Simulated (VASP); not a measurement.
# Hf7SiO15 (a cell with a defect) in VASP: notebook, part 3 of 4

VASP 6.6.1. The steps go on from the part before.

## Step 4: Single point, PBE

INCAR

```
ALGO     = Normal         # electronic algorithm
EDIFF    = 1E-6           # SCF threshold, eV
ENCUT    = 520            # plane-wave cutoff, eV
GGA      = PE             # functional
GGA_COMPAT= F            
ISIF     = 2              # what is computed and relaxed
ISMEAR   = -1             # smearing method
LASPH    = T              # aspherical terms in the spheres
LCHARG   = F              # write CHGCAR
LREAL    = F              # projectors in reciprocal space
LWAVE    = F              # write WAVECAR
NBANDS   = 99             # bands
NELECT   = 162.0        
NELM     = 120            # most SCF steps
PREC     = Accurate       # precision mode
SIGMA    = 0.01           # smearing width, eV
```

KPOINTS

```
k-points
0
Gamma
  1 1 1
```

POSCAR

```
Hf7SiO15
1.0
   -0.8929106200      5.2124939800      5.2775973300
    4.2687115500      0.0000000000      5.2725637200
    5.1616221700      5.2124939800     -0.0050336100
Hf Si O
7 1 15
Direct
    0.4495274803      0.2746660323     -0.0074696993
    0.9500405719      0.7807467946      0.5124292900
   -0.0058355759      0.7879751309      0.9601019459
    0.5181774797      0.2647249785      0.4504662836
    0.0913445627      0.2091292140      0.4818818191
    0.5551419303      0.7437961895      0.9744451311
    0.9917272120      0.2241431861      0.0524711472
    0.4137472721      0.7055851626      0.5616045810
    0.1434640479      0.8228878731      0.6129113168
    0.6063338858      0.3610840316      0.1211956443
    0.1305281607      0.4227948070      0.1293743708
    0.6442223222      0.9263592641      0.6420885849
    0.4106666116      0.6737829138      0.8177587141
    0.8823208884      0.1686354792      0.3850220142
    0.3991516295      0.0240040560      0.4248393975
    0.8914470126      0.5794762508      0.8699976699
    0.2997383230      0.0333216872      0.0432817760
    0.0227356579      0.1297079504      0.8017575515
    0.5333225490      0.6319627524      0.3357568695
    0.1825928286      0.4594142830      0.4646008798
    0.6923669409      0.9687599667      0.9645197020
    0.4410287279      0.3958291277      0.6890488959
    0.9421687476      0.8788587045      0.2098149607
```

Potentials or basis: VASP PAW PBE potentials, release 64 (Hf_pv, Si, O).

The run is started by

```sh
$ cat potpaw_PBE.64/Hf_pv/POTCAR potpaw_PBE.64/Si/POTCAR potpaw_PBE.64/O/POTCAR > POTCAR
$ mpirun -np 1 vasp_gam > vasp.out
```

OUTCAR:

```text
EDIFF = 1E-6
   ENCUT = 520
   GGA = PE
   ISIF = 2
   ISMEAR = -1
   LASPH = T
   LREAL = F
   NELECT = 162.0
   NELM = 120
   PREC = Accurate

 ion  position               nearest neighbor table
   1  0.450  0.275  0.993-  22 2.02  21 2.04  11 2.09  10 2.16  17 2.22  13 2.36  15 2.82   8 3.22
                             6 3.35   7 3.43   5 3.47   3 3.53   6 3.56   4 3.57   4 3.82   3 3.83
   2  0.950  0.781  0.512-  12 2.00  23 2.03   9 2.04  20 2.12  14 2.24  16 2.32   4 3.35   7 3.40
                             8 3.40   5 3.43   3 3.46   6 3.46   5 3.59
   3  0.994  0.788  0.960-  21 1.99  23 2.02  11 2.16  18 2.16   9 2.27  16 2.30  13 2.67   7 3.31
                             8 3.31   6 3.39   2 3.46   5 3.46   1 3.53   7 3.59   1 3.83
   4  0.518  0.265  0.450-  22 2.06  12 2.08  10 2.10  20 2.19  19 2.29  15 2.30  14 2.36   8 3.10
                             5 3.29   2 3.35   7 3.52   1 3.57   6 3.59   1 3.82
   5  0.091  0.209  0.482-  15 1.99  20 2.05  18 2.05  14 2.12   9 2.25  11 2.31   8 3.07   4 3.29
                             2 3.43   3 3.46   7 3.47   1 3.47   2 3.59
   6  0.555  0.744  0.974-  17 2.07  16 2.16  12 2.17  13 2.17  21 2.17  10 2.23  19 2.37   1 3.35
                             3 3.39   2 3.46   7 3.50   1 3.56   4 3.59
   7  0.992  0.224  0.052-  17 2.03  18 2.10  16 2.10  14 2.14  23 2.24  11 2.38  10 2.47   3 3.31
                             2 3.40   1 3.43   5 3.47   6 3.50   4 3.52   3 3.59
   8  0.414  0.706  0.562-  19 1.70   9 1.72  13 1.79  22 1.83  15 1.91   5 3.07   4 3.10   1 3.22
                             3 3.31   2 3.40
   9  0.143  0.823  0.613-   8 1.72   2 2.04   5 2.25   3 2.27
  10  0.606  0.361  0.121-   4 2.10   1 2.16   6 2.23   7 2.47
  11  0.131  0.423  0.129-   1 2.09   3 2.16   5 2.31   7 2.38
  12  0.644  0.926  0.642-   2 2.00   4 2.08   6 2.17
  13  0.411  0.674  0.818-   8 1.79   6 2.17   1 2.36   3 2.67
  14  0.882  0.169  0.385-   5 2.12   7 2.14   2 2.24   4 2.36
  15  0.399  0.024  0.425-   8 1.91   5 1.99   4 2.30   1 2.82
  16  0.891  0.579  0.870-   7 2.10   6 2.16   3 2.30   2 2.32
  17  0.300  0.033  0.043-   7 2.03   6 2.07   1 2.22
  18  0.023  0.130  0.802-   5 2.05   7 2.10   3 2.16
  19  0.533  0.632  0.336-   8 1.70   4 2.29   6 2.37
  20  0.183  0.459  0.465-   5 2.05   2 2.12   4 2.19
  21  0.692  0.969  0.965-   3 1.99   1 2.04   6 2.17
  22  0.441  0.396  0.689-   8 1.83   1 2.02   4 2.06
  23  0.942  0.879  0.210-   3 2.02   2 2.03   7 2.24

  LATTYP: Found a base centered monoclinic cell.
 ALAT       =    10.3232492488
 B/A-ratio  =     1.0098552993
 C/A-ratio  =     0.6571515129
 COS(beta)  =    -0.6284796796

  Lattice vectors:

 A1 = (  -5.1616221700,   5.2124939800,   0.0050336100)
 A2 = (  -5.1616221700,  -5.2124939800,   0.0050336100)
 A3 = (   4.2687115500,   0.0000000000,   5.2725637200)

Analysis of symmetry for initial positions (statically):
=====================================================================
 Subroutine PRICEL returns:
 Original cell was already a primitive cell.

 Routine SETGRP: Setting up the symmetry group for a
 base centered monoclinic supercell.

 Subroutine GETGRP returns: Found  1 space group operations
 (whereof  1 operations were pure point group operations)
 out of a pool of  4 trial point group operations.

The static configuration has the point symmetry C_1 .

Analysis of symmetry for dynamics (positions and initial velocities):
=====================================================================
 Subroutine PRICEL returns:
 Original cell was already a primitive cell.

 Routine SETGRP: Setting up the symmetry group for a
 base centered monoclinic supercell.

[... 105 lines left out ...]
   number of dos      NEDOS =    301   number of ions     NIONS =     23
   total plane-waves  NPLWV = 156800
   dimension x,y,z NGX =    56 NGY =   50 NGZ =   56
   dimension x,y,z NGXF=   112 NGYF=  100 NGZF=  112
   ions per type =               7   1  15
   NGX,Y,Z   is equivalent  to a cutoff of  12.46, 12.25, 12.69 a.u.
   NGXF,Y,Z  is equivalent  to a cutoff of  24.92, 24.51, 25.38 a.u.
 SYSTEM =  unknown system
   PREC   = accura    normal or accurate (medium, high low for compatibility)
   ISTART =      0    job   : 0-new  1-cont  2-samecut
   ICHARG =      2    charge: 1-file 2-atom 10-const
   ISPIN  =      1    spin polarized calculation?
   LNONCOLLINEAR =      F non collinear calculations
   LSORBIT =      F    spin-orbit coupling
   LASPH  =      T    aspherical Exc in radial PAW
   ENCUT  =  520.0 eV  38.22 Ry    6.18 a.u.  13.89 12.61 13.64*2*pi/ulx,y,z
   NELM   =    120;   NELMIN=  2; NELMDL= -5     # of ELM steps
   EDIFF  = 0.1E-05   stopping-criterion for ELM
   LREAL  =      F    real-space projection
   EDIFFG = 0.1E-04   stopping-criterion for IOM
   NSW    =      0    number of steps for IOM
   IBRION =     -1    ionic relax: 0-MD 1-quasi-New 2-CG
   NFREE  =      0    steps in history (QN), initial steepest desc. (CG)
   ISIF   =      2    stress and relaxation
   ISYM   =      2    0-nonsym 1-usesym 2-fastsym
   POTIM  = 0.5000    time-step for ionic-motion
   TEBEG  =    0.0;   TEEND  =   0.0 temperature during run
   PSTRESS=    0.0 pullay stress
   NELECT =     162.0000    total number of electrons
   NUPDOWN=      -1.0000    fix difference up-down
   EMIN   =  10.00;   EMAX   =-10.00  energy-range for DOS
   EFERMI =   0.00;   METHOD = LEGACY
   ISMEAR =    -1;   SIGMA  =   0.01  broadening in eV -4-tet -1-fermi 0-gaus
   EFERMI_NEDOS =   21; number of points for ismear=-14 and -15
   IALGO  =     38    algorithm
   IMIX   =      4    mixing-type and parameters
     AMIX     =   0.40;   BMIX     =  1.00
     AMIX_MAG =   1.60;   BMIX_MAG =  1.00
  volume/ion in A,a.u.               =      12.35        83.31
  Fermi-wavevector in a.u.,A,eV,Ry     =   1.357806  2.565881 25.084205  1.843637
  Thomas-Fermi vector in A             =   2.484693
   LORBIT       =      0    0 simple, 1 ext, 2 COOP (PROOUT), +10 PAW based schemes
   GGA     = PE    functional components
   LHFCALC =     F    Hartree Fock is set to
   AEXX    =    0.0000 exact exchange contribution
   IVDW    =     0    specifies the selected vdW correction
   LEPSILON=     F    determine dielectric tensor
   LRPA    =     F    only Hartree local field effects (RPA)
 non-spin polarized calculation
  energy-cutoff  :      520.00
  volume of cell :      283.94
 maximum number of plane-waves:      3825
 NGX is ok and might be reduce to    54
   NGX = 27   NGY = 25   NGZ = 27

 number of electron     162.0000005 magnetization

 Free energy of the ion-electron system (eV)
  ---------------------------------------------------
  ext. energy  EPLUGINS =         0.00000000
  ---------------------------------------------------
  free energy    TOTEN  =      -234.74389791 eV

  energy without entropy =     -234.74389791  energy(sigma->0) =     -234.74389791

 E-fermi :   2.9832     XC(G=0): -10.7873

 val. band max:        2.6279905215   @ k =   0.0000   0.0000   0.0000
 cond. band min:       6.0856262952   @ k =   0.0000   0.0000   0.0000
 fundamental gap:      3.4576357738
 Fermi energy:         2.9832430802

 k-point     1 :       0.0000    0.0000    0.0000
  band No.  band energies     occupation
      1     -26.9467      2.00000
      2     -26.9079      2.00000
      3     -26.8945      2.00000
      4     -26.8607      2.00000
      5     -26.8430      2.00000
      6     -26.8388      2.00000
[... 85 lines left out ...]
     92       8.3481      0.00000
     93       8.4153      0.00000
 [bands above 93 left out]

------------------------ aborting loop because EDIFF is reached ----------------------------------------

  FORCE on cell =-STRESS in cart. coord.  units (eV):
  Direction    XX          YY          ZZ          XY          YZ          ZX
  --------------------------------------------------------------------------------------
  -------------------------------------------------------------------------------------
  Total      -26.0369494    -24.2490492    -23.9032506     -1.5607837      6.7539796      0.8769934
  in kB     -146.9177670   -136.8292458   -134.8780207     -8.8069785     38.1104401      4.9485793
  external PRESSURE =    -139.5416778 kB  Pullay stress =       0.0000000 kB

 VOLUME and BASIS-vectors are now :
 -----------------------------------------------------------------------------
  energy-cutoff  :      520.00
  volume of cell :      283.94
      direct lattice vectors                 reciprocal lattice vectors
    -0.892910620  5.212493980  5.277597330    -0.096792351  0.095923372  0.078363895
     4.268711550  0.000000000  5.272563720     0.096977163 -0.095923372  0.111147536
     5.161622170  5.212493980 -0.005033610     0.096792351  0.095923372 -0.078363895

 POSITION                                       TOTAL-FORCE (eV/Angst)
 -----------------------------------------------------------------------------------
      5.89415      7.51672      3.81562        -0.066286     -0.057364     -0.055660
      5.12945      7.62312      9.12789         0.043653     -0.005292      0.068968
      7.43162     10.18660      9.39662         0.090503     -0.064398      0.015574
      2.99249      5.04905      4.12824         0.020923      0.014371      0.004398
      3.29844      2.98794      1.58230        -0.056386      0.123119      0.008110
      7.70908      7.97296      6.84662        -0.022626     -0.016259      0.124319
[... 15 lines left out ...]
      4.85249      5.89052      4.41114        -0.059874      0.078350     -0.085603
      3.99331      6.00471      9.60517        -0.026664      0.015474      0.045306
 -----------------------------------------------------------------------------------
    total drift:                               -0.000054     -0.001040      0.000459

  FREE ENERGIE OF THE ION-ELECTRON SYSTEM (eV)
  ---------------------------------------------------
  free  energy   TOTEN  =      -234.7438979124 eV

  energy  without entropy=     -234.7438979124  energy(sigma->0) =     -234.74389791
```

Run time: 67 s. Hardware: 1 thread of Intel Xeon (Emerald Rapids), shared host; peak memory 0.39 GiB.

What came out:

- Free energy: -234.7439 eV
- Largest force: 0.191 eV/Å

Forces in eV/Å, atoms in the order of the input:
```
Hf  -0.066 -0.057 -0.056
Hf   0.044 -0.005  0.069
Hf   0.091 -0.064  0.016
Hf   0.021  0.014  0.004
Hf  -0.056  0.123  0.008
Hf  -0.023 -0.016  0.124
Hf  -0.039  0.040 -0.040
Si   0.027 -0.007  0.004
O    0.096 -0.148 -0.072
O    0.066 -0.010 -0.027
O   -0.069 -0.007  0.041
O   -0.015  0.022  0.065
O    0.065  0.144 -0.016
O   -0.074  0.025  0.031
O    0.152 -0.088  0.052
O    0.057  0.006 -0.038
O   -0.012 -0.023  0.035
O   -0.021  0.011 -0.029
O   -0.147 -0.057 -0.041
O   -0.014 -0.002 -0.065
O    0.006  0.005 -0.024
O   -0.060  0.078 -0.086
O   -0.027  0.015  0.045
```

Caveat: the k points lie up to 1.11 Å⁻¹ apart, too coarse for converged energies, forces and pressures; the cell carries a net charge on a neutralising background, which shifts energy and pressure; the cell is charged against a uniform background, so pressure and absolute levels hang on convention; spin-orbit coupling is left out, which moves the levels of the heavy elements.

(Part 3 of 4 ends here.)
